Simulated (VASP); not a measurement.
# LuPdO2 (R-3m) in VASP: single point with PBE

Aim: the single point of LuPdO2 with PBE.

Everything below comes from runs of VASP 6.6.1. Logs are shortened: lines on timing, memory, paths and dates and some standing lists are left out, and cuts for length are marked.

## 1. The cell of the first run

Symmetry: R-3m, No. 166, trigonal system. Conventional cell: a = 4.772 Å, b = 4.772 Å, c = 10.605 Å, α = 90.00°, β = 90.00°, γ = 120.00°. Within 2.2 Å of Lu (site symmetry -3m) lie 2 O at 1.68 Å. Pd (site symmetry -3m) has 8 O at 2.76 to 3.63 Å and 6 Lu at 3.27 Å within 3.7 Å. Within 2.2 Å of O (site symmetry 3m) lie 1 Lu at 1.68 Å.

The cell was generated, and may not be a known phase.

## 2. Single point, PBE

Input file INCAR:

```
SYSTEM = LuPdO2
  PREC = Accurate
  ENCUT = 700
  EDIFF = 1E-6
  ISMEAR = 0
  SIGMA = 0.1
  LREAL = .False.
  LASPH = .True.
  NELM = 120
  ALGO = Normal
  ISIF = 2
  LWAVE = .False.
  LCHARG = .False.
  GGA = PE
  NBANDS = 36
  GGA_COMPAT = .False.
```

Input file KPOINTS:

```
regular mesh
0
Gamma
  6 6 6
  0 0 0
```

Input file POSCAR:

```
LuPdO2
1.0
    2.3859948500      1.3775547700      3.5350380700
   -2.3859948500      1.3775547700      3.5350380700
    0.0000000000     -2.7551095300      3.5350380700
Lu Pd O
1 1 2
Direct
    0.5000000000      0.5000000000      0.5000000000
    0.0000000000      0.0000000000      0.0000000000
    0.3418780400      0.3418780400      0.3418780400
    0.6581219600      0.6581219600      0.6581219600
```

Potentials or basis: VASP PAW PBE potentials, release 64 (Lu, Pd_sv_GW, O).

Command:

```bash
$ cat potpaw_PBE.64/Lu/POTCAR potpaw_PBE.64/Pd_sv_GW/POTCAR potpaw_PBE.64/O/POTCAR > POTCAR
$ mpirun -np 1 vasp_std > vasp.out
```

OUTCAR:

```text
SYSTEM = LuPdO2
   PREC = Accurate
   ENCUT = 700
   EDIFF = 1E-6
   ISMEAR = 0
   LREAL = .False.
   LASPH = .True.
   NELM = 120
   ISIF = 2
   GGA = PE

 ion  position               nearest neighbor table
   1  0.500  0.500  0.500-   3 1.68   4 1.68
   2  0.000  0.000  0.000-
   3  0.342  0.342  0.342-   1 1.68
   4  0.658  0.658  0.658-   1 1.68

  LATTYP: Found a trigonal (rhomboedric) cell.
 ALAT       =     4.4818659869
 COS(alpha) =     0.4331720374

  Lattice vectors:

 A1 = (   2.3859948500,   1.3775547700,   3.5350380700)
 A2 = (  -2.3859948500,   1.3775547700,   3.5350380700)
 A3 = (   0.0000000000,  -2.7551095300,   3.5350380700)

Analysis of symmetry for initial positions (statically):
=====================================================================
 Subroutine PRICEL returns:
 Original cell was already a primitive cell.

 Routine SETGRP: Setting up the symmetry group for a
 trigonal (rhombohedral) supercell.

 Subroutine GETGRP returns: Found 12 space group operations
 (whereof 12 operations were pure point group operations)
 out of a pool of 12 trial point group operations.

The static configuration has the point symmetry D_3d.

Analysis of symmetry for dynamics (positions and initial velocities):
=====================================================================
 Subroutine PRICEL returns:
 Original cell was already a primitive cell.

 Routine SETGRP: Setting up the symmetry group for a
 trigonal (rhombohedral) supercell.

 Subroutine GETGRP returns: Found 12 space group operations
 (whereof 12 operations were pure point group operations)
 out of a pool of 12 trial point group operations.

The dynamic configuration has the point symmetry D_3d.

 Subroutine INISYM returns: Found 12 space group operations
 (whereof 12 operations are pure point group operations),
 and found     1 'primitive' translations

----------------------------------------------------------------------------------------

                                     Primitive cell

  volume of cell :      69.7146

  direct lattice vectors                    reciprocal lattice vectors
     2.385994850  1.377554770  3.535038070     0.209556194  0.120987325  0.094294128
    -2.385994850  1.377554770  3.535038070    -0.209556194  0.120987325  0.094294128
     0.000000000 -2.755109530  3.535038070     0.000000000 -0.241974651  0.094294129

  length of vectors
     4.481865987  4.481865987  4.481865982     0.259698121  0.259698121  0.259698121

  position of ions in fractional coordinates (direct lattice)
     0.500000000  0.500000000  0.500000000
     0.000000000  0.000000000  0.000000000
     0.341878040  0.341878040  0.341878040
     0.658121960  0.658121960  0.658121960

  ion indices of the primitive-cell ions
   primitive index   ion index
                 1           1
                 2           2
                 3           3
                 4           4

----------------------------------------------------------------------------------------

 KPOINTS: regular mesh

Automatic generation of k-mesh.
 Grid dimensions read from file:
 generate k-points for:    6    6    6

 Generating k-lattice:

  Cartesian coordinates                     Fractional coordinates (reciprocal lattice)
     0.034926032  0.020164554  0.015715688     0.166666667 -0.000000000 -0.000000000
    -0.034926032  0.020164554  0.015715688    -0.000000000  0.166666667 -0.000000000
     0.000000000 -0.040329108  0.015715688    -0.000000000 -0.000000000  0.166666667

  Length of vectors
     0.043283020  0.043283020  0.043283020

  Shift w.r.t. Gamma in fractional coordinates (k-lattice)
     0.000000000  0.000000000  0.000000000

 Subroutine IBZKPT returns following result:
 ===========================================

 Found     32 irreducible k-points:

 Following reciprocal coordinates:
            Coordinates               Weight
  0.000000  0.000000  0.000000      1.000000
  0.166667  0.000000  0.000000      6.000000
  0.333333  0.000000  0.000000      6.000000
  0.500000  0.000000  0.000000      3.000000
  0.166667  0.166667  0.000000      6.000000
  0.333333  0.166667  0.000000     12.000000
[... 16 lines left out ...]
  0.500000  0.500000  0.166667      6.000000
 -0.333333  0.500000  0.166667     12.000000
 [... further k-points ...]
   k-points           NKPTS =     32   k-points in BZ     NKDIM =     32   number of bands    NBANDS=     36
   number of dos      NEDOS =    301   number of ions     NIONS =      4
   total plane-waves  NPLWV =  64000
   dimension x,y,z NGX =    40 NGY =   40 NGZ =   40
   dimension x,y,z NGXF=    80 NGYF=   80 NGZF=   80
   ions per type =               1   1   2
   NGX,Y,Z   is equivalent  to a cutoff of  14.84, 14.84, 14.84 a.u.
   NGXF,Y,Z  is equivalent  to a cutoff of  29.67, 29.67, 29.67 a.u.
 SYSTEM =  LuPdO2
   PREC   = accura    normal or accurate (medium, high low for compatibility)
   ISTART =      0    job   : 0-new  1-cont  2-samecut
   ICHARG =      2    charge: 1-file 2-atom 10-const
   ISPIN  =      1    spin polarized calculation?
   LNONCOLLINEAR =      F non collinear calculations
   LSORBIT =      F    spin-orbit coupling
   LASPH  =      T    aspherical Exc in radial PAW
   ENCUT  =  700.0 eV  51.45 Ry    7.17 a.u.   9.67  9.67  9.67*2*pi/ulx,y,z
   NELM   =    120;   NELMIN=  2; NELMDL= -5     # of ELM steps
   EDIFF  = 0.1E-05   stopping-criterion for ELM
   LREAL  =      F    real-space projection
   EDIFFG = 0.1E-04   stopping-criterion for IOM
   NSW    =      0    number of steps for IOM
   IBRION =     -1    ionic relax: 0-MD 1-quasi-New 2-CG
   NFREE  =      0    steps in history (QN), initial steepest desc. (CG)
   ISIF   =      2    stress and relaxation
   ISYM   =      2    0-nonsym 1-usesym 2-fastsym
   POTIM  = 0.5000    time-step for ionic-motion
   TEBEG  =    0.0;   TEEND  =   0.0 temperature during run
   PSTRESS=    0.0 pullay stress
   NELECT =      55.0000    total number of electrons
   NUPDOWN=      -1.0000    fix difference up-down
   EMIN   =  10.00;   EMAX   =-10.00  energy-range for DOS
   EFERMI =   0.00;   METHOD = LEGACY
   ISMEAR =     0;   SIGMA  =   0.10  broadening in eV -4-tet -1-fermi 0-gaus
   EFERMI_NEDOS =   21; number of points for ismear=-14 and -15
   IALGO  =     38    algorithm
   IMIX   =      4    mixing-type and parameters
     AMIX     =   0.40;   BMIX     =  1.00
     AMIX_MAG =   1.60;   BMIX_MAG =  1.00
  volume/ion in A,a.u.               =      17.43       117.61
  Fermi-wavevector in a.u.,A,eV,Ry     =   1.512706  2.858600 31.133926  2.288279
  Thomas-Fermi vector in A             =   2.622594
   LORBIT       =      0    0 simple, 1 ext, 2 COOP (PROOUT), +10 PAW based schemes
   GGA     = PE    functional components
   LHFCALC =     F    Hartree Fock is set to
   AEXX    =    0.0000 exact exchange contribution
   IVDW    =     0    specifies the selected vdW correction
   LEPSILON=     F    determine dielectric tensor
   LRPA    =     F    only Hartree local field effects (RPA)
 non-spin polarized calculation
 Gauss-broadening in eV      SIGMA  =   0.10
  energy-cutoff  :      700.00
  volume of cell :       69.71
 maximum number of plane-waves:      2955
   NGX = 19   NGY = 19   NGZ = 19

 number of electron      55.0000010 magnetization

 Free energy of the ion-electron system (eV)
  ---------------------------------------------------
  ext. energy  EPLUGINS =         0.00000000
  ---------------------------------------------------
  free energy    TOTEN  =       -16.91150519 eV

  energy without entropy =      -16.88867320  energy(sigma->0) =      -16.90008920

 E-fermi :   2.2700     XC(G=0): -10.3662

 val. band max:        2.2267929330   @ k =   0.5000   0.5000   0.5000
 cond. band min:       2.2960125759   @ k =  -0.3333   0.3333   0.0000
 fundamental gap:      0.0692196429
 Fermi energy:         2.2699504473

 k-point     1 :       0.0000    0.0000    0.0000
  band No.  band energies     occupation
      1     -80.5691      2.00000
      2     -53.4925      2.00000
      3     -46.5648      2.00000
      4     -46.2505      2.00000
      5     -46.2505      2.00000
      6     -26.7495      2.00000
[... 28 lines left out ...]
     35      10.7209      0.00000
     36      10.7209      0.00000

 k-point     2 :       0.1667    0.0000    0.0000
  band No.  band energies     occupation
      1     -80.5691      2.00000
      2     -53.4924      2.00000
      3     -46.5649      2.00000
      4     -46.2505      2.00000
      5     -46.2505      2.00000
      6     -26.7568      2.00000
[... 28 lines left out ...]
     35      10.8002      0.00000
     36      11.0648      0.00000

 k-point     3 :       0.3333    0.0000    0.0000
  band No.  band energies     occupation
      1     -80.5691      2.00000
      2     -53.4923      2.00000
      3     -46.5649      2.00000
      4     -46.2507      2.00000
      5     -46.2505      2.00000
      6     -26.7714      2.00000
[... 28 lines left out ...]
     35      10.8776      0.00000
     36      12.0105      0.00000

 k-point     4 :       0.5000    0.0000    0.0000
  band No.  band energies     occupation
      1     -80.5691      2.00000
      2     -53.4922      2.00000
      3     -46.5650      2.00000
      4     -46.2507      2.00000
      5     -46.2505      2.00000
      6     -26.7787      2.00000
[... 28 lines left out ...]
     35      10.7754      0.00000
     36      12.4301      0.00000

 k-point     5 :       0.1667    0.1667    0.0000
  band No.  band energies     occupation
      1     -80.5691      2.00000
      2     -53.4924      2.00000
      3     -46.5649      2.00000
      4     -46.2505      2.00000
      5     -46.2505      2.00000
      6     -26.7642      2.00000
[... 655 lines left out ...]
 k-point    22 :      -0.1667    0.3333    0.1667
  band No.  band energies     occupation
      1     -80.5691      2.00000
      2     -53.4921      2.00000
      3     -46.5650      2.00000
      4     -46.2507      2.00000
      5     -46.2506      2.00000
      6     -26.7851      2.00000
[... 28 lines left out ...]
     35       9.8290      0.00000
     36      11.0806      0.00000

 k-point    23 :       0.5000    0.5000    0.1667
  band No.  band energies     occupation
      1     -80.5691      2.00000
      2     -53.4918      2.00000
      3     -46.5652      2.00000
      4     -46.2507      2.00000
      5     -46.2507      2.00000
      6     -26.8140      2.00000
[... 28 lines left out ...]
     35       9.8165      0.00000
     36      10.0815      0.00000

 k-point    24 :      -0.3333    0.5000    0.1667
  band No.  band energies     occupation
      1     -80.5691      2.00000
      2     -53.4918      2.00000
      3     -46.5652      2.00000
      4     -46.2508      2.00000
      5     -46.2507      2.00000
      6     -26.8063      2.00000
[... 28 lines left out ...]
     35       9.5256      0.00000
     36      10.2004      0.00000

 [... further k-points ...]
[... 5 lines left out ...]
  --------------------------------------------------------------------------------------
  -------------------------------------------------------------------------------------
  Total       -1.5307044     -1.5307044     36.5830628      0.0000000      0.0000000      0.0000000
  in kB      -35.1785709    -35.1785708    840.7500930      0.0000000      0.0000008      0.0000000
  external PRESSURE =     256.7976504 kB  Pullay stress =       0.0000000 kB

 VOLUME and BASIS-vectors are now :
 -----------------------------------------------------------------------------
  energy-cutoff  :      700.00
  volume of cell :       69.71
      direct lattice vectors                 reciprocal lattice vectors
     2.385994850  1.377554770  3.535038070     0.209556194  0.120987325  0.094294128
    -2.385994850  1.377554770  3.535038070    -0.209556194  0.120987325  0.094294128
     0.000000000 -2.755109530  3.535038070     0.000000000 -0.241974651  0.094294129

 POSITION                                       TOTAL-FORCE (eV/Angst)
 -----------------------------------------------------------------------------------
      0.00000      0.00000      5.30256         0.000000      0.000000      0.000000
      0.00000      0.00000      0.00000        -0.000000      0.000000      0.000000
      0.00000      0.00000      3.62566        -0.000000     -0.000000    -11.935070
      0.00000      0.00000      6.97946        -0.000000      0.000000     11.935070
 -----------------------------------------------------------------------------------
    total drift:                               -0.000000      0.000000     -0.000000

  FREE ENERGIE OF THE ION-ELECTRON SYSTEM (eV)
  ---------------------------------------------------
  free  energy   TOTEN  =       -16.9115051934 eV

  energy  without entropy=      -16.8886731988  energy(sigma->0) =      -16.90008920
```

It took 4.8 min on 1 thread of Intel Xeon Platinum 8375C at 2.90GHz (Ice Lake), shared host; peak memory 0.34 GiB.

What came out:

```
Free energy            : -16.9115 eV
Pressure               : 25.7 GPa
Largest force          : 11.935 eV/Å
Band gap on the k mesh : zero (an odd number of electrons rules out a gap without spin polarisation)
```

Forces in eV/Å, atoms in the order of the input:
```
Lu    0.000   0.000   0.000
Pd    0.000   0.000   0.000
O     0.000   0.000 -11.935
O     0.000   0.000  11.935
```

Stress tensor (GPa, compression positive):
```
-3.52  0.00  0.00
 0.00 -3.52  0.00
 0.00  0.00 84.08
```

Caveat: the stress differs along the axes, from -4 to 84 GPa; spin-orbit coupling is left out, which moves the levels of the heavy elements; an odd number of electrons without spin polarisation forces a metal; a magnetic or distorted state may lie lower.

The gap in the log of VASP goes by the Fermi energy; the results here count the filled bands.